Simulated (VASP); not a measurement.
# As (Pm-3m) in VASP: a series of runs

As is run at these levels: PBE; tasks: single point.

Everything below comes from runs of VASP 6.6.1. Logs are shortened: lines on timing, memory, paths and dates and some standing lists are left out, and cuts for length are marked.

### Step 1. The cell of the first run

The structure is cubic, space group Pm-3m (No. 221). Conventional cell: a = 2.674 Å, b = 2.674 Å, c = 2.674 Å, α = 90.00°, β = 90.00°, γ = 90.00°. As (site symmetry m-3m) has 6 As at 2.67 Å within 3.5 Å.

### Step 2. Single point, PBE (volume scaled by 0.9405)

INCAR reads:

```
ALGO = Normal ; EDIFF = 1E-6
ENCUT = 520 ; GGA = PE
ISIF = 2 ; ISMEAR = -1
LASPH = True ; LCHARG = True
LELF = True ; LREAL = False
LVHAR = True ; LWAVE = False
NBANDS = 8 ; NELM = 100
PREC = Accurate ; SIGMA = 0.03
```

KPOINTS reads:

```
k-points
0
Gamma
  13 13 13
```

POSCAR reads:

```
As
1.0
    2.6740598527      0.0000000000      0.0000000000
    0.0000000000      2.6740598527      0.0000000000
    0.0000000000      0.0000000000      2.6740598527
As
1
Direct
    0.0000000000      0.0000000000      0.0000000000
```

Potentials or basis: VASP PAW PBE potentials, release 64 (As).

Launch:

```console
$ cat potpaw_PBE.64/As/POTCAR > POTCAR
$ mpirun -np 1 vasp_std > vasp.out
```

OUTCAR:

```text
EDIFF = 1E-6
   ENCUT = 520
   GGA = PE
   ISIF = 2
   ISMEAR = -1
   LASPH = True
   LREAL = False
   NELM = 100
   PREC = Accurate

 ion  position               nearest neighbor table
   1  0.000  0.000  0.000-

  LATTYP: Found a simple cubic cell.
 ALAT       =     2.6740598527

  Lattice vectors:

 A1 = (   2.6740598527,   0.0000000000,   0.0000000000)
 A2 = (   0.0000000000,   2.6740598527,   0.0000000000)
 A3 = (   0.0000000000,   0.0000000000,   2.6740598527)

Analysis of symmetry for initial positions (statically):
=====================================================================
 Subroutine PRICEL returns:
 Original cell was already a primitive cell.

 Routine SETGRP: Setting up the symmetry group for a
 simple cubic supercell.

 Subroutine GETGRP returns: Found 48 space group operations
 (whereof 48 operations were pure point group operations)
 out of a pool of 48 trial point group operations.

The static configuration has the point symmetry O_h .

Analysis of symmetry for dynamics (positions and initial velocities):
=====================================================================
 Subroutine PRICEL returns:
 Original cell was already a primitive cell.

 Routine SETGRP: Setting up the symmetry group for a
 simple cubic supercell.

 Subroutine GETGRP returns: Found 48 space group operations
 (whereof 48 operations were pure point group operations)
 out of a pool of 48 trial point group operations.

The dynamic configuration has the point symmetry O_h .

 Subroutine INISYM returns: Found 48 space group operations
 (whereof 48 operations are pure point group operations),
 and found     1 'primitive' translations

----------------------------------------------------------------------------------------

                                     Primitive cell

  volume of cell :      19.1211

  direct lattice vectors                    reciprocal lattice vectors
     2.674059853  0.000000000  0.000000000     0.373963208  0.000000000  0.000000000
     0.000000000  2.674059853  0.000000000     0.000000000  0.373963208  0.000000000
     0.000000000  0.000000000  2.674059853     0.000000000  0.000000000  0.373963208

  length of vectors
     2.674059853  2.674059853  2.674059853     0.373963208  0.373963208  0.373963208

  position of ions in fractional coordinates (direct lattice)
     0.000000000  0.000000000  0.000000000

  ion indices of the primitive-cell ions
[... 75 lines left out ...]
   LREAL  =      F    real-space projection
   EDIFFG = 0.1E-04   stopping-criterion for IOM
   NSW    =      0    number of steps for IOM
   IBRION =     -1    ionic relax: 0-MD 1-quasi-New 2-CG
   NFREE  =      0    steps in history (QN), initial steepest desc. (CG)
   ISIF   =      2    stress and relaxation
   ISYM   =      2    0-nonsym 1-usesym 2-fastsym
   POTIM  = 0.5000    time-step for ionic-motion
   TEBEG  =    0.0;   TEEND  =   0.0 temperature during run
   PSTRESS=    0.0 pullay stress
   NELECT =       5.0000    total number of electrons
   NUPDOWN=      -1.0000    fix difference up-down
   EMIN   =  10.00;   EMAX   =-10.00  energy-range for DOS
   EFERMI =   0.00;   METHOD = LEGACY
   ISMEAR =    -1;   SIGMA  =   0.03  broadening in eV -4-tet -1-fermi 0-gaus
   EFERMI_NEDOS =   21; number of points for ismear=-14 and -15
   IALGO  =     38    algorithm
   IMIX   =      4    mixing-type and parameters
     AMIX     =   0.40;   BMIX     =  1.00
     AMIX_MAG =   1.60;   BMIX_MAG =  1.00
  volume/ion in A,a.u.               =      19.12       129.04
  Fermi-wavevector in a.u.,A,eV,Ry     =   1.046872  1.978302 14.911191  1.095942
  Thomas-Fermi vector in A             =   2.181729
   LORBIT       =      0    0 simple, 1 ext, 2 COOP (PROOUT), +10 PAW based schemes
   GGA     = PE    functional components
   LHFCALC =     F    Hartree Fock is set to
   AEXX    =    0.0000 exact exchange contribution
   IVDW    =     0    specifies the selected vdW correction
   LEPSILON=     F    determine dielectric tensor
   LRPA    =     F    only Hartree local field effects (RPA)
 non-spin polarized calculation
  energy-cutoff  :      520.00
  volume of cell :       19.12
 maximum number of plane-waves:       525
 NGX is ok and might be reduce to    20
   NGX =  9   NGY =  9   NGZ =  9

 number of electron       5.0000001 magnetization

 Free energy of the ion-electron system (eV)
  ---------------------------------------------------
  ext. energy  EPLUGINS =         0.00000000
  ---------------------------------------------------
  free energy    TOTEN  =        -4.55188907 eV

  energy without entropy =       -4.55082740  energy(sigma->0) =       -4.55135823

 E-fermi :   6.4083     XC(G=0): -10.5805

 val. band max:        6.3758762757   @ k =   0.3077   0.2308   0.1538
 cond. band min:       6.4577403562   @ k =   0.3077   0.2308   0.2308
 fundamental gap:      0.0818640805
 Fermi energy:         6.4083262538

 k-point     1 :       0.0000    0.0000    0.0000
  band No.  band energies     occupation
      1      -8.9661      2.00000
      2      10.6047      0.00000
      3      10.6047      0.00000
      4      10.6047      0.00000
      5      14.8460      0.00000
      6      14.8460      0.00000
      7      17.1631      0.00000
      8      31.6647      0.00000
[... 243 lines left out ...]
 k-point    24 :       0.3846    0.3077    0.0000
  band No.  band energies     occupation
      1      -4.6992      2.00000
      2       1.9836      2.00000
      3       4.5380      2.00000
      4      12.4474      0.00000
      5      13.9738      0.00000
      6      20.0709      0.00000
      7      23.6145      0.00000
      8      24.9572      0.00000

 [... further k-points ...]

------------------------ aborting loop because EDIFF is reached ----------------------------------------

  FORCE on cell =-STRESS in cart. coord.  units (eV):
  Direction    XX          YY          ZZ          XY          YZ          ZX
  --------------------------------------------------------------------------------------
  -------------------------------------------------------------------------------------
  Total        0.7217073      0.7217073      0.7217073     -0.0000000      0.0000000     -0.0000000
  in kB       60.4725496     60.4725496     60.4725496     -0.0000000      0.0000000     -0.0000000
  external PRESSURE =      60.4725496 kB  Pullay stress =       0.0000000 kB

 VOLUME and BASIS-vectors are now :
 -----------------------------------------------------------------------------
  energy-cutoff  :      520.00
  volume of cell :       19.12
      direct lattice vectors                 reciprocal lattice vectors
     2.674059853  0.000000000  0.000000000     0.373963208  0.000000000  0.000000000
     0.000000000  2.674059853  0.000000000     0.000000000  0.373963208  0.000000000
     0.000000000  0.000000000  2.674059853     0.000000000  0.000000000  0.373963208

 POSITION                                       TOTAL-FORCE (eV/Angst)
 -----------------------------------------------------------------------------------
      0.00000      0.00000      0.00000         0.000000      0.000000      0.000000
 -----------------------------------------------------------------------------------
    total drift:                                0.000000     -0.000000     -0.000000

  FREE ENERGIE OF THE ION-ELECTRON SYSTEM (eV)
  ---------------------------------------------------
  free  energy   TOTEN  =        -4.5518890728 eV

  energy  without entropy=       -4.5508273956  energy(sigma->0) =       -4.55135823
```

OSZICAR:

```text
N       E                     dE             d eps       ncg     rms          rms(c)
DAV:   1     0.229231228722E+01    0.22923E+01   -0.21318E+03  1360   0.473E+02
DAV:   2    -0.447721791422E+01   -0.67695E+01   -0.66359E+01  1872   0.500E+01
DAV:   3    -0.454861286794E+01   -0.71395E-01   -0.71364E-01  1552   0.544E+00
DAV:   4    -0.454867447823E+01   -0.61610E-04   -0.61611E-04  2088   0.181E-01
DAV:   5    -0.454867451252E+01   -0.34292E-07   -0.34226E-07  1568   0.253E-03    0.227E+00
DAV:   6    -0.455035421948E+01   -0.16797E-02   -0.54188E-04  1784   0.195E-01    0.136E+00
DAV:   7    -0.455183422948E+01   -0.14800E-02   -0.15070E-03  1424   0.317E-01    0.815E-02
DAV:   8    -0.455188669572E+01   -0.52466E-04   -0.49281E-05  1864   0.522E-02    0.590E-03
DAV:   9    -0.455188862978E+01   -0.19341E-05   -0.18240E-06  1592   0.956E-03    0.197E-03
DAV:  10    -0.455188907276E+01   -0.44298E-06   -0.45893E-07  1672   0.442E-03
   1 F= -.45518891E+01 E0= -.45513582E+01  d E =-.106168E-02
```

stdout:

```text
POSCAR found type information on POSCAR As
 POSCAR found :  1 types and       1 ions
 scaLAPACK will be used
 LDA part: xc-table for (Slater+PW92), standard interpolation
 POSCAR, INCAR and KPOINTS ok, starting setup
 FFT: planning ... GRIDC
 FFT: planning ... GRID_SOFT
 FFT: planning ... GRID
 WAVECAR not read
 entering main loop
```

Run time: 6.7 s. Hardware: 1 thread of AMD EPYC 7R43 (Zen 3), shared host; peak memory 0.1 GiB.

Results:

```
Free energy : -4.5519 eV
Pressure    : 6.0 GPa
```

### Step 3. Single point, PBE (volume scaled by 0.98)

INCAR reads:

```
ALGO = Normal
EDIFF = 1E-6
ENCUT = 520
GGA = PE
ISIF = 2
ISMEAR = -1
LASPH = True
LCHARG = False
LREAL = False
LWAVE = False
NBANDS = 8
NELM = 80
PREC = Accurate
SIGMA = 0.03
```

KPOINTS is that of step 2.

POSCAR reads:

```
As
1.0
    2.7109835499      0.0000000000      0.0000000000
    0.0000000000      2.7109835499      0.0000000000
    0.0000000000      0.0000000000      2.7109835499
As
1
Direct
    0.0000000000      0.0000000000      0.0000000000
```

Potentials or basis: VASP PAW PBE potentials, release 64 (As).

Launch:

```console
$ cat potpaw_PBE.64/As/POTCAR > POTCAR
$ mpirun -np 1 vasp_std > vasp.out
```

Wall time 6.8 s (1 thread of AMD EPYC 7R43 (Zen 3), shared host); peak memory 0.09 GiB.

Results (log left out):

| Property | Result |
| --- | --- |
| Free energy | -4.5715 eV |
| Pressure | 1.9 GPa |

Levels at points of the mesh, in eV from the Fermi level:
| k point | band 1 | band 2 | band 3 | band 4 | band 5 | band 6 | band 7 |
| --- | --- | --- | --- | --- | --- | --- | --- |
| (0.00, 0.00, 0.00) | -15.01 | 4.03 | 4.03 | 4.03 | 8.39 | 8.39 | 10.38 |

### Step 4. Single point, PBE (volume scaled by 1.02)

INCAR reads:

```
SYSTEM = As
PREC = Accurate
ENCUT = 520
EDIFF = 1E-7
ISMEAR = -1
SIGMA = 0.03
LREAL = .False.
LASPH = .True.
NELM = 60
ALGO = Normal
ISIF = 2
LWAVE = .False.
LCHARG = .False.
GGA = PE
NBANDS = 8
```

KPOINTS reads:

```
regular mesh
0
Gamma
  13 13 13
  0 0 0
```

POSCAR reads:

```
As
1.0
    2.7473769336      0.0000000000      0.0000000000
    0.0000000000      2.7473769336      0.0000000000
    0.0000000000      0.0000000000      2.7473769336
As
1
Direct
    0.0000000000      0.0000000000      0.0000000000
```

Launch:

```console
$ cat potpaw_PBE.64/As/POTCAR > POTCAR
$ mpirun -np 1 vasp_std > vasp.out
```

Wall time 7.2 s (1 thread of AMD EPYC 7R43 (Zen 3), shared host); peak memory 0.09 GiB.

The run converged. Its results:

```
Free energy : -4.5726 eV
Pressure    : -1.4 GPa
```

Levels at points of the mesh, in eV from the Fermi level:
```
           k point  band 1  band 2  band 3  band 4  band 5  band 6
(0.00, 0.00, 0.00)  -14.66    3.87    3.87    3.87    8.35    8.35
```

### Step 5. Single point, PBE (volume scaled by 1.06)

INCAR reads:

```
PREC = Accurate
ENCUT = 520
EDIFF = 1E-6
ISMEAR = -1
SIGMA = 0.03
LREAL = F
LASPH = T
NELM = 60
ALGO = Normal
ISIF = 2
LWAVE = F
LCHARG = F
GGA = PE
NBANDS = 8
```

KPOINTS reads:

```
regular mesh
0
Gamma
  13 13 13
```

POSCAR reads:

```
As
1.0
    2.7828308689      0.0000000000      0.0000000000
    0.0000000000      2.7828308689      0.0000000000
    0.0000000000      0.0000000000      2.7828308689
As
1
Direct
    0.0000000000      0.0000000000      0.0000000000
```

Potentials or basis: VASP PAW PBE potentials, release 64 (As).

Launch:

```console
$ cat potpaw_PBE.64/As/POTCAR > POTCAR
$ mpirun -np 1 vasp_std > vasp.out
```

OUTCAR:

```text
PREC = Accurate
   ENCUT = 520
   EDIFF = 1E-6
   ISMEAR = -1
   LREAL = F
   LASPH = T
   NELM = 60
   ISIF = 2
   GGA = PE

 ion  position               nearest neighbor table
   1  0.000  0.000  0.000-

  LATTYP: Found a simple cubic cell.
 ALAT       =     2.7828308689

  Lattice vectors:

 A1 = (   2.7828308689,   0.0000000000,   0.0000000000)
 A2 = (   0.0000000000,   2.7828308689,   0.0000000000)
 A3 = (   0.0000000000,   0.0000000000,   2.7828308689)

Analysis of symmetry for initial positions (statically):
=====================================================================
 Subroutine PRICEL returns:
 Original cell was already a primitive cell.

 Routine SETGRP: Setting up the symmetry group for a
 simple cubic supercell.

 Subroutine GETGRP returns: Found 48 space group operations
 (whereof 48 operations were pure point group operations)
 out of a pool of 48 trial point group operations.

The static configuration has the point symmetry O_h .

Analysis of symmetry for dynamics (positions and initial velocities):
=====================================================================
 Subroutine PRICEL returns:
 Original cell was already a primitive cell.

 Routine SETGRP: Setting up the symmetry group for a
 simple cubic supercell.

 Subroutine GETGRP returns: Found 48 space group operations
 (whereof 48 operations were pure point group operations)
 out of a pool of 48 trial point group operations.

The dynamic configuration has the point symmetry O_h .

 Subroutine INISYM returns: Found 48 space group operations
 (whereof 48 operations are pure point group operations),
 and found     1 'primitive' translations

----------------------------------------------------------------------------------------

                                     Primitive cell

  volume of cell :      21.5507

  direct lattice vectors                    reciprocal lattice vectors
[... 107 lines left out ...]
  Fermi-wavevector in a.u.,A,eV,Ry     =   1.005954  1.900977 13.768320  1.011943
  Thomas-Fermi vector in A             =   2.138666
   LORBIT       =      0    0 simple, 1 ext, 2 COOP (PROOUT), +10 PAW based schemes
   GGA     = PE    functional components
   LHFCALC =     F    Hartree Fock is set to
   AEXX    =    0.0000 exact exchange contribution
   IVDW    =     0    specifies the selected vdW correction
   LEPSILON=     F    determine dielectric tensor
   LRPA    =     F    only Hartree local field effects (RPA)
 non-spin polarized calculation
  energy-cutoff  :      520.00
  volume of cell :       21.55
 maximum number of plane-waves:       591
 NGX is ok and might be reduce to    24
   NGX = 11   NGY = 11   NGZ = 11

 number of electron       4.9999999 magnetization

 Free energy of the ion-electron system (eV)
  ---------------------------------------------------
  ext. energy  EPLUGINS =         0.00000000
  ---------------------------------------------------
  free energy    TOTEN  =        -4.55873762 eV

  energy without entropy =       -4.55748068  energy(sigma->0) =       -4.55810915

 E-fermi :   5.0664     XC(G=0): -10.0607

 val. band max:        5.0437058888   @ k =   0.3077   0.2308   0.1538
 cond. band min:       5.0961121256   @ k =   0.3846   0.3077   0.3077
 fundamental gap:      0.0524062367
 Fermi energy:         5.0664095925

 k-point     1 :       0.0000    0.0000    0.0000
  band No.  band energies     occupation
      1      -9.2539      2.00000
      2       8.8058      0.00000
      3       8.8058      0.00000
      4       8.8058      0.00000
      5      13.4030      0.00000
      6      13.4030      0.00000
      7      14.7960      0.00000
      8      28.8066      0.00000
[... 243 lines left out ...]
 k-point    24 :       0.3846    0.3077    0.0000
  band No.  band energies     occupation
      1      -5.5673      2.00000
      2       1.1864      2.00000
      3       3.3640      2.00000
      4      11.1946      0.00000
      5      11.6122      0.00000
      6      17.9180      0.00000
      7      21.4486      0.00000
      8      22.6703      0.00000

 [... further k-points ...]

------------------------ aborting loop because EDIFF is reached ----------------------------------------

  FORCE on cell =-STRESS in cart. coord.  units (eV):
  Direction    XX          YY          ZZ          XY          YZ          ZX
  --------------------------------------------------------------------------------------
  -------------------------------------------------------------------------------------
  Total       -0.5353070     -0.5353070     -0.5353070      0.0000000      0.0000000      0.0000000
  in kB      -39.7972530    -39.7972530    -39.7972530      0.0000000      0.0000000      0.0000000
  external PRESSURE =     -39.7972530 kB  Pullay stress =       0.0000000 kB

 VOLUME and BASIS-vectors are now :
 -----------------------------------------------------------------------------
  energy-cutoff  :      520.00
  volume of cell :       21.55
      direct lattice vectors                 reciprocal lattice vectors
     2.782830869  0.000000000  0.000000000     0.359346309  0.000000000  0.000000000
     0.000000000  2.782830869  0.000000000     0.000000000  0.359346309  0.000000000
     0.000000000  0.000000000  2.782830869     0.000000000  0.000000000  0.359346309

 POSITION                                       TOTAL-FORCE (eV/Angst)
 -----------------------------------------------------------------------------------
      0.00000      0.00000      0.00000         0.000000      0.000000      0.000000
 -----------------------------------------------------------------------------------
    total drift:                                0.000000      0.000000     -0.000000

  FREE ENERGIE OF THE ION-ELECTRON SYSTEM (eV)
  ---------------------------------------------------
  free  energy   TOTEN  =        -4.5587376244 eV

  energy  without entropy=       -4.5574806825  energy(sigma->0) =       -4.55810915
```

stdout:

```text
POSCAR found type information on POSCAR As
 POSCAR found :  1 types and       1 ions
 scaLAPACK will be used
 LDA part: xc-table for (Slater+PW92), standard interpolation
 POSCAR, INCAR and KPOINTS ok, starting setup
 FFT: planning ... GRIDC
 FFT: planning ... GRID_SOFT
 FFT: planning ... GRID
 WAVECAR not read
 entering main loop
```

It took 9.8 s on 1 thread of AMD EPYC 7R43 (Zen 3), shared host; peak memory 0.1 GiB.

What came out:

| Item | Value |
| --- | --- |
| Free energy | -4.5587 eV |
| Pressure | -4.0 GPa |

### Step 6. Overview

| cell | gap on the mesh (eV) | pressure (GPa) |
| --- | --- | --- |
| a = 2.674 Å, 1 atom | none | 6.0 |
| a = 2.711 Å, 1 atom | none | 1.9 |
| a = 2.747 Å, 1 atom | none | -1.4 |
| a = 2.783 Å, 1 atom | none | -4.0 |

Alike in all rows: task single point; level PBE; potentials or basis VASP PAW PBE potentials, release 64 (As); no spin polarisation; k mesh 13 × 13 × 13; cutoff (eV) 520; smearing fermi-dirac 0.03 eV.

Absolute energies hang on the potentials; compare differences alone.
